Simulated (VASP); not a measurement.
# InSb in VASP: notebook

InSb is run at these levels: PBE; tasks: single point.

All numbers are computed with VASP 6.6.1; they aren't measurements. Logs are shortened: lines on timing, memory, paths and dates and some standing lists are left out, and cuts for length are marked.

## (1) The cell of the first run

The typed cell holds 2 atoms: a = 4.604 Å, b = 4.690 Å, c = 4.656 Å, α = 59.71°, β = 59.62°, γ = 60.03°.

## (2) Single point, PBE (atoms moved at random and the cell strained at random)

INCAR reads:

```
SYSTEM = InSb
PREC = Accurate ; ENCUT = 500
EDIFF = 1E-6 ; ISMEAR = 0
SIGMA = 0.15 ; LREAL = .FALSE.
LASPH = .TRUE. ; NELM = 120
ALGO = Normal ; ISIF = 2
LWAVE = .FALSE. ; LCHARG = .FALSE.
GGA = PE ; NBANDS = 16
GGA_COMPAT = .FALSE.
```

KPOINTS reads:

```
regular mesh
0
G
  10 10 10
  0 0 0
```

POSCAR reads:

```
InSb
1.0
    0.0330270276      3.2595008043      3.2508773826
    3.3332810962     -0.0147920336      3.2986964438
    3.3051405561      3.2791793254      0.0133485064
In Sb
1 1
Direct
    0.0030202019     -0.0012012424      0.0010943919
    0.7469797981      0.7512012424      0.7489056081
```

Potentials or basis: VASP PAW PBE potentials, release 64 (In_d, Sb).

Started as:

```
$ cat potpaw_PBE.64/In_d/POTCAR potpaw_PBE.64/Sb/POTCAR > POTCAR
$ mpirun -np 1 vasp_std > vasp.out
```

OUTCAR:

```text
SYSTEM = InSb
   PREC = Accurate
   ENCUT = 500
   EDIFF = 1E-6
   ISMEAR = 0
   LREAL = .FALSE.
   LASPH = .TRUE.
   NELM = 120
   ISIF = 2
   GGA = PE

 ion  position               nearest neighbor table
   1  0.003  0.999  0.001-   2 2.79   2 2.83   2 2.87   2 2.88
   2  0.747  0.751  0.749-   1 2.79   1 2.83   1 2.87   1 2.88

  LATTYP: Found a triclinic cell.
 ALAT       =     4.6031193132
 B/A-ratio  =     1.0114603265
 C/A-ratio  =     1.0100083347
 COS(alpha) =     0.0079205514
 COS(beta)  =     0.4943540170
 COS(gamma) =     0.5056150846

  Lattice vectors:

 A1 = (   3.2721135285,   0.0196785211,  -3.2375288762)
 A2 = (   3.3051405561,   3.2791793254,   0.0133485064)
 A3 = (   3.3002540686,  -3.2742928379,   0.0478190612)

Analysis of symmetry for initial positions (statically):
=====================================================================
 Subroutine PRICEL returns:
 Original cell was already a primitive cell.

 Routine SETGRP: Setting up the symmetry group for a
 triclinic supercell.

 Subroutine GETGRP returns: Found  1 space group operations
 (whereof  1 operations were pure point group operations)
 out of a pool of  2 trial point group operations.

The static configuration has the point symmetry C_1 .

Analysis of symmetry for dynamics (positions and initial velocities):
=====================================================================
 Subroutine PRICEL returns:
 Original cell was already a primitive cell.

 Routine SETGRP: Setting up the symmetry group for a
 triclinic supercell.

 Subroutine GETGRP returns: Found  1 space group operations
 (whereof  1 operations were pure point group operations)
 out of a pool of  2 trial point group operations.

The dynamic configuration has the point symmetry C_1 .

 Subroutine INISYM returns: Found  1 space group operations
 (whereof  1 operations are pure point group operations),
 and found     1 'primitive' translations

----------------------------------------------------------------------------------------

                                     Primitive cell

  volume of cell :      70.7273

  direct lattice vectors                    reciprocal lattice vectors
     0.033027028  3.259500804  3.250877383    -0.152942489  0.153521422  0.155234411
     3.333281096 -0.014792034  3.298696444     0.150107457 -0.151909666  0.150787623
     3.305140556  3.279179325  0.013348506     0.152701792  0.151668969 -0.153622654

  length of vectors
     4.603655073  4.689603384  4.655872563     0.266566979  0.261430110  0.264426234

  position of ions in fractional coordinates (direct lattice)
     0.003020202  0.998798758  0.001094392
     0.746979798  0.751201242  0.748905608

  ion indices of the primitive-cell ions
   primitive index   ion index
                 1           1
                 2           2

----------------------------------------------------------------------------------------

 KPOINTS: regular mesh

Automatic generation of k-mesh.
 Grid dimensions read from file:
 generate k-points for:   10   10   10

 Generating k-lattice:

  Cartesian coordinates                     Fractional coordinates (reciprocal lattice)
    -0.015294249  0.015352142  0.015523441     0.100000000 -0.000000000 -0.000000000
     0.015010746 -0.015190967  0.015078762     0.000000000  0.100000000  0.000000000
     0.015270179  0.015166897 -0.015362265     0.000000000  0.000000000  0.100000000

  Length of vectors
     0.026656698  0.026143011  0.026442623

  Shift w.r.t. Gamma in fractional coordinates (k-lattice)
     0.000000000  0.000000000  0.000000000

 Subroutine IBZKPT returns following result:
 ===========================================

 Found    504 irreducible k-points:

 Following reciprocal coordinates:
            Coordinates               Weight
  0.000000  0.000000  0.000000      1.000000
  0.100000  0.000000 -0.000000      2.000000
  0.200000  0.000000 -0.000000      2.000000
  0.300000 -0.000000 -0.000000      2.000000
  0.400000  0.000000 -0.000000      2.000000
  0.500000  0.000000 -0.000000      1.000000
[... 16 lines left out ...]
 -0.400000  0.200000  0.000000      2.000000
 -0.300000  0.200000 -0.000000      2.000000
 [... further k-points ...]
   k-points           NKPTS =    504   k-points in BZ     NKDIM =    504   number of bands    NBANDS=     16
   number of dos      NEDOS =    301   number of ions     NIONS =      2
   total plane-waves  NPLWV =  46656
   dimension x,y,z NGX =    36 NGY =   36 NGZ =   36
   dimension x,y,z NGXF=    72 NGYF=   72 NGZF=   72
   ions per type =               1   1
   NGX,Y,Z   is equivalent  to a cutoff of  13.00, 12.76, 12.85 a.u.
   NGXF,Y,Z  is equivalent  to a cutoff of  26.00, 25.52, 25.71 a.u.
 SYSTEM =  InSb
   PREC   = accura    normal or accurate (medium, high low for compatibility)
   ISTART =      0    job   : 0-new  1-cont  2-samecut
   ICHARG =      2    charge: 1-file 2-atom 10-const
   ISPIN  =      1    spin polarized calculation?
   LNONCOLLINEAR =      F non collinear calculations
   LSORBIT =      F    spin-orbit coupling
   LASPH  =      T    aspherical Exc in radial PAW
   ENCUT  =  500.0 eV  36.75 Ry    6.06 a.u.   8.39  8.55  8.49*2*pi/ulx,y,z
   NELM   =    120;   NELMIN=  2; NELMDL= -5     # of ELM steps
   EDIFF  = 0.1E-05   stopping-criterion for ELM
   LREAL  =      F    real-space projection
   EDIFFG = 0.1E-04   stopping-criterion for IOM
   NSW    =      0    number of steps for IOM
   IBRION =     -1    ionic relax: 0-MD 1-quasi-New 2-CG
   NFREE  =      0    steps in history (QN), initial steepest desc. (CG)
   ISIF   =      2    stress and relaxation
   ISYM   =      2    0-nonsym 1-usesym 2-fastsym
   POTIM  = 0.5000    time-step for ionic-motion
   TEBEG  =    0.0;   TEEND  =   0.0 temperature during run
   PSTRESS=    0.0 pullay stress
   NELECT =      18.0000    total number of electrons
   NUPDOWN=      -1.0000    fix difference up-down
   EMIN   =  10.00;   EMAX   =-10.00  energy-range for DOS
   EFERMI =   0.00;   METHOD = LEGACY
   ISMEAR =     0;   SIGMA  =   0.15  broadening in eV -4-tet -1-fermi 0-gaus
   EFERMI_NEDOS =   21; number of points for ismear=-14 and -15
   IALGO  =     38    algorithm
   IMIX   =      4    mixing-type and parameters
     AMIX     =   0.40;   BMIX     =  1.00
     AMIX_MAG =   1.60;   BMIX_MAG =  1.00
  volume/ion in A,a.u.               =      35.36       238.65
  Fermi-wavevector in a.u.,A,eV,Ry     =   1.037457  1.960509 14.644168  1.076316
  Thomas-Fermi vector in A             =   2.171895
   LORBIT       =      0    0 simple, 1 ext, 2 COOP (PROOUT), +10 PAW based schemes
   GGA     = PE    functional components
   LHFCALC =     F    Hartree Fock is set to
   AEXX    =    0.0000 exact exchange contribution
   IVDW    =     0    specifies the selected vdW correction
   LEPSILON=     F    determine dielectric tensor
   LRPA    =     F    only Hartree local field effects (RPA)
 non-spin polarized calculation
 Gauss-broadening in eV      SIGMA  =   0.15
  energy-cutoff  :      500.00
  volume of cell :       70.73
 maximum number of plane-waves:      1820
 NGX is ok and might be reduce to    36
   NGX = 17   NGY = 17   NGZ = 17

 number of electron      18.0000001 magnetization

 Free energy of the ion-electron system (eV)
  ---------------------------------------------------
  ext. energy  EPLUGINS =         0.00000000
  ---------------------------------------------------
  free energy    TOTEN  =        -6.93197895 eV

  energy without entropy =       -6.93159804  energy(sigma->0) =       -6.93178849

 E-fermi :   4.7987     XC(G=0):  -8.5175

 val. band max:        4.7474332837   @ k =   0.0000   0.0000   0.0000
 cond. band min:       5.1312265207   @ k =   0.5000   0.0000  -0.0000
 fundamental gap:      0.3837932371
 Fermi energy:         4.7986684167

 k-point     1 :       0.0000    0.0000    0.0000
  band No.  band energies     occupation
      1      -9.8412      2.00000
      2      -9.8318      2.00000
      3      -9.8261      2.00000
      4      -9.7584      2.00000
      5      -9.7569      2.00000
      6      -5.7794      2.00000
[... 8 lines left out ...]
     15      12.8300      0.00000
     16      12.9692      0.00000

 k-point     2 :       0.1000    0.0000   -0.0000
  band No.  band energies     occupation
      1      -9.8452      2.00000
      2      -9.8296      2.00000
      3      -9.8241      2.00000
      4      -9.7587      2.00000
      5      -9.7571      2.00000
      6      -5.6899      2.00000
[... 8 lines left out ...]
     15      12.2049      0.00000
     16      12.3117      0.00000

 k-point     3 :       0.2000    0.0000   -0.0000
  band No.  band energies     occupation
      1      -9.8558      2.00000
      2      -9.8242      2.00000
      3      -9.8191      2.00000
      4      -9.7592      2.00000
      5      -9.7573      2.00000
      6      -5.4314      2.00000
[... 8 lines left out ...]
     15      11.8301      0.00000
     16      11.8957      0.00000

 k-point     4 :       0.3000   -0.0000   -0.0000
  band No.  band energies     occupation
      1      -9.8688      2.00000
      2      -9.8182      2.00000
      3      -9.8136      2.00000
      4      -9.7591      2.00000
      5      -9.7568      2.00000
      6      -5.0429      2.00000
[... 8 lines left out ...]
     15      12.0612      0.00000
     16      12.1393      0.00000
[... 324 lines left out ...]
 k-point    22 :       0.5000    0.2000   -0.0000
  band No.  band energies     occupation
      1      -9.8873      2.00000
      2      -9.8075      2.00000
      3      -9.8044      2.00000
      4      -9.7639      2.00000
      5      -9.7537      2.00000
      6      -4.2973      2.00000
[... 8 lines left out ...]
     15      13.8201      0.00000
     16      14.0057      0.00000

 k-point    23 :      -0.4000    0.2000    0.0000
  band No.  band energies     occupation
      1      -9.8859      2.00000
      2      -9.8085      2.00000
      3      -9.8053      2.00000
      4      -9.7613      2.00000
      5      -9.7559      2.00000
      6      -4.2547      2.00000
[... 8 lines left out ...]
     15      12.7335      0.00000
     16      13.4978      0.00000

 k-point    24 :      -0.3000    0.2000   -0.0000
  band No.  band energies     occupation
      1      -9.8789      2.00000
      2      -9.8124      2.00000
      3      -9.8083      2.00000
      4      -9.7596      2.00000
      5      -9.7577      2.00000
      6      -4.5488      2.00000
[... 8 lines left out ...]
     15      12.5851      0.00000
     16      13.9627      0.00000

 [... further k-points ...]

------------------------ aborting loop because EDIFF is reached ----------------------------------------

  FORCE on cell =-STRESS in cart. coord.  units (eV):
  Direction    XX          YY          ZZ          XY          YZ          ZX
  --------------------------------------------------------------------------------------
  -------------------------------------------------------------------------------------
  Total        0.5173524      0.5983907      0.6373900     -0.1346331      0.2266962     -0.5640572
  in kB       11.7195183     13.5552689     14.4387149     -3.0498266      5.1353193    -12.7775172
  external PRESSURE =      13.2378341 kB  Pullay stress =       0.0000000 kB

 VOLUME and BASIS-vectors are now :
 -----------------------------------------------------------------------------
  energy-cutoff  :      500.00
  volume of cell :       70.73
      direct lattice vectors                 reciprocal lattice vectors
     0.033027028  3.259500804  3.250877383    -0.152942489  0.153521422  0.155234411
     3.333281096 -0.014792034  3.298696444     0.150107457 -0.151909666  0.150787623
     3.305140556  3.279179325  0.013348506     0.152701792  0.151668969 -0.153622654

 POSITION                                       TOTAL-FORCE (eV/Angst)
 -----------------------------------------------------------------------------------
      3.33299     -0.00134      3.30457         0.092786     -0.310467     -0.100586
      5.00387      4.87947      4.91632        -0.092786      0.310467      0.100586
 -----------------------------------------------------------------------------------
    total drift:                               -0.000445      0.000453      0.000211

  FREE ENERGIE OF THE ION-ELECTRON SYSTEM (eV)
  ---------------------------------------------------
  free  energy   TOTEN  =        -6.9319789500 eV

  energy  without entropy=       -6.9315980356  energy(sigma->0) =       -6.93178849
```

It took 11 min on 1 thread of AMD EPYC 9755, shared host; peak memory 0.62 GiB.

What came out:

| Quantity | Value |
| --- | --- |
| Free energy | -6.9320 eV |
| Pressure | 1.3 GPa |
| Largest force | 0.339 eV/Å |
| Band gap on the k mesh | 0.04 eV |

Forces in eV/Å, atoms in the order of the input:
```
In   0.093 -0.310 -0.101
Sb  -0.093  0.310  0.101
```

Levels at points of the mesh, in eV from the valence-band top:
| k point | band 7 | band 8 | band 9 | band 10 | band 11 | band 12 |
| --- | --- | --- | --- | --- | --- | --- |
| (0.00, 0.00, 0.00) | -0.43 | -0.06 | 0.00 | 0.04 | 2.82 | 2.94 |
| (0.50, 0.00, 0.00) | -5.54 | -1.03 | -0.98 | 0.43 | 3.69 | 3.87 |
| (0.00, 0.50, 0.00) | -5.39 | -0.97 | -0.85 | 0.52 | 3.69 | 3.97 |
| (0.50, 0.50, 0.00) | -5.74 | -2.17 | -2.16 | 1.31 | 1.39 | 7.86 |
| (0.00, 0.00, 0.50) | -5.48 | -1.03 | -0.90 | 0.46 | 3.65 | 3.96 |
| (0.50, 0.00, 0.50) | -5.74 | -2.19 | -2.11 | 1.32 | 1.41 | 7.87 |
| (0.00, 0.50, 0.50) | -5.79 | -2.15 | -2.07 | 1.36 | 1.46 | 7.87 |
| (0.50, 0.50, 0.50) | -5.37 | -1.00 | -0.88 | 0.45 | 3.68 | 3.91 |

Caveat: the cell differs from its parent crystal (atoms moved at random and the cell strained at random); the smearing spreads over this small gap; semilocal functionals underestimate gaps, and a narrow one can read as zero; spin-orbit coupling is left out, which moves the levels of the heavy elements. A k mesh can miss the band edges.

## (3) Single point, PBE

This run uses another cell than the first one, of 36.52 Å³/atom.

INCAR reads:

```
SYSTEM = InSb
  PREC = Accurate
  ENCUT = 500
  EDIFF = 1E-6
  ISMEAR = 0
  SIGMA = 0.15
  LREAL = .False.
  LASPH = .True.
  NELM = 120
  ALGO = Normal
  ISIF = 2
  LWAVE = .False.
  LCHARG = .False.
  GGA = PE
  NBANDS = 16
  GGA_COMPAT = .False.
```

KPOINTS reads:

```
Automatic mesh
0
Gamma
  10 10 10
  0 0 0
```

POSCAR reads:

```
InSb
1.0
   -0.0003483176      3.3171739765      3.3172785281
    3.3187478495     -0.0000230489      3.3169300396
    3.3190016875      3.3170960869     -0.0002941747
In Sb
1 1
Direct
    0.0000135370     -0.0000118662      0.0000141728
    0.7499864630      0.7500118662      0.7499858272
```

Potentials or basis: VASP PAW PBE potentials, release 64 (In_d, Sb).

Started as:

```
$ cat potpaw_PBE.64/In_d/POTCAR potpaw_PBE.64/Sb/POTCAR > POTCAR
$ mpirun -np 1 vasp_std > vasp.out
```

Run time: 9.9 min. Hardware: 1 thread of AMD EPYC 9755, shared host; peak memory 0.63 GiB.

Results (log left out):

```yaml
Free_energy: -6.9525 eV
Pressure: 0.0 GPa
Band_gap_on_the_k_mesh: zero (filled and empty bands touch)
```

Levels at points of the mesh, in eV from the Fermi level:
| k point | band 6 | band 7 | band 8 | band 9 | band 10 | band 11 | band 12 | band 13 |
| --- | --- | --- | --- | --- | --- | --- | --- | --- |
| (0.00, 0.00, 0.00) | -10.38 | -0.69 | -0.10 | -0.09 | -0.09 | 2.87 | 2.87 | 2.87 |
| (0.50, 0.00, 0.00) | -9.19 | -5.40 | -1.00 | -1.00 | 0.32 | 3.70 | 3.70 | 6.02 |
| (0.00, 0.00, 0.50) | -9.19 | -5.40 | -1.00 | -1.00 | 0.32 | 3.70 | 3.70 | 6.02 |
| (0.00, 0.50, 0.00) | -9.19 | -5.40 | -1.00 | -1.00 | 0.32 | 3.70 | 3.70 | 6.02 |
| (0.50, 0.50, 0.50) | -9.19 | -5.40 | -1.00 | -1.00 | 0.32 | 3.70 | 3.70 | 6.02 |
| (0.50, 0.50, 0.00) | -8.66 | -5.72 | -2.13 | -2.13 | 1.26 | 1.37 | 7.63 | 7.64 |
| (0.50, 0.00, 0.50) | -8.66 | -5.72 | -2.13 | -2.13 | 1.26 | 1.37 | 7.63 | 7.64 |
| (0.00, 0.50, 0.50) | -8.66 | -5.72 | -2.13 | -2.13 | 1.27 | 1.37 | 7.63 | 7.63 |

Caveat: semilocal functionals underestimate gaps, and a narrow one can read as zero; spin-orbit coupling is left out, which moves the levels of the heavy elements.

The gap in the log of VASP goes by the Fermi energy; the results here count the filled bands.